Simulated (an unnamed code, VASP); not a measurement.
Two plane-wave programs on Bi2Se3

INCAR

```
PREC = Accurate ; ENCUT = 520
EDIFF = 1E-6 ; ISMEAR = 0
SIGMA = 0.05 ; LREAL = F
LASPH = T ; NELM = 80
ALGO = Normal ; ISIF = 2
LWAVE = F ; LCHARG = F
GGA = PE ; NBANDS = 32
```

File KPOINTS:

```
Automatic mesh
0
Gamma
  6 6 6
```

The input POSCAR:

```
Bi2Se3
1.0
    2.0936564891      1.2087731376     10.4340296434
   -2.0936564891      1.2087731376     10.4340296434
    0.0000000000     -2.4175462751     10.4340296434
Bi Se
2 3
Direct
    0.3886691296      0.3974497321      0.4006636557
    0.6113308704      0.6025502679      0.5993363443
    0.0000000000      0.0000000000      0.0000000000
    0.1970575723      0.2274539676      0.2385798205
    0.8029424277      0.7725460324      0.7614201795
```

Input for the unnamed code:

```yaml
crystal:
  lattice:
    - [2.0936564891, 1.2087731376, 10.4340296434]
    - [-2.0936564891, 1.2087731376, 10.4340296434]
    - [0.0, -2.4175462751, 10.4340296434]
  atoms:
    - { symbol: Bi, position: [0.3886691296, 0.3974497321, 0.4006636557] }
    - { symbol: Bi, position: [0.6113308704, 0.6025502679, 0.5993363443] }
    - { symbol: Se, position: [0.0, 0.0, 0.0] }
    - { symbol: Se, position: [0.1970575723, 0.2274539676, 0.2385798205] }
    - { symbol: Se, position: [0.8029424277, 0.7725460324, 0.7614201795] }
basis:
  ecutwfc: 420
kpoints:
  mp_grid: { grid: [6, 6, 6] }
hamiltonian:
  xc: pbe
scf:
  occupations: { method: gaussian, width: 0.05 }
output:
  forces: true
  stress: true
  eigenvalues: true
```

Change from the starting cell: mode 9 (126.3 1/cm) frozen in, largest displacement +0.090 Å.

Alike in both runs: task single point; functional PBE; k mesh 6 × 6 × 6; occupations gaussian, width 0.05 eV; no spin polarisation.

|  | VASP | unnamed code |
| --- | --- | --- |
| version | VASP 6.6.1 | unnamed code |
| potentials or method | VASP PAW PBE potentials, release 64 (Bi_d, Se) | scalar-relativistic, plane waves, PAW |
| plane-wave cutoff (eV) | 520 | 420 |
| valence electrons in the cell | 48 | 78 |

The unnamed code gave:

```
gap on the k mesh at the Fermi level (eV)                     : 0.66
least direct gap on the mesh (eV)                             : 0.71
pressure (GPa)                                                : 0.2
traceless stress, the component that is largest in VASP (GPa) : -1.31
rms of the force components (eV/Å)                            : 0.206
```

Task: Estimate VASP's values.

Result: gap on the k mesh at the Fermi level (eV): 0.66; least direct gap on the mesh (eV): 0.71; pressure (GPa): 0.2; traceless stress, the component that is largest in VASP (GPa): -1.31; rms of the force components (eV/Å): 0.209.

Atom by atom the forces differ by 0.006 eV/Å (rms over components). The functional is the same, so the differences come from potentials, cutoffs and numerics. VASP's potentials hold 48 valence electrons a cell and the unnamed code's 78, so a difference there can come from the potentials and not from the codes.

Spin-orbit coupling is off throughout.

How long it took:

- unnamed code: 19 s of wall time on 2 threads of a virtual AMD Turin (Zen 5), started by `dft run input.yaml --threads 2 --pin off --max-ram 5120MiB --backend cpu --events-out ev --progress --plain --runs-dir out`.

Each run was timed once on a host shared with other jobs, which can slow it. A run may also have computed things that aren't shown. The unnamed code was a development build. These times show the scale of the cost.
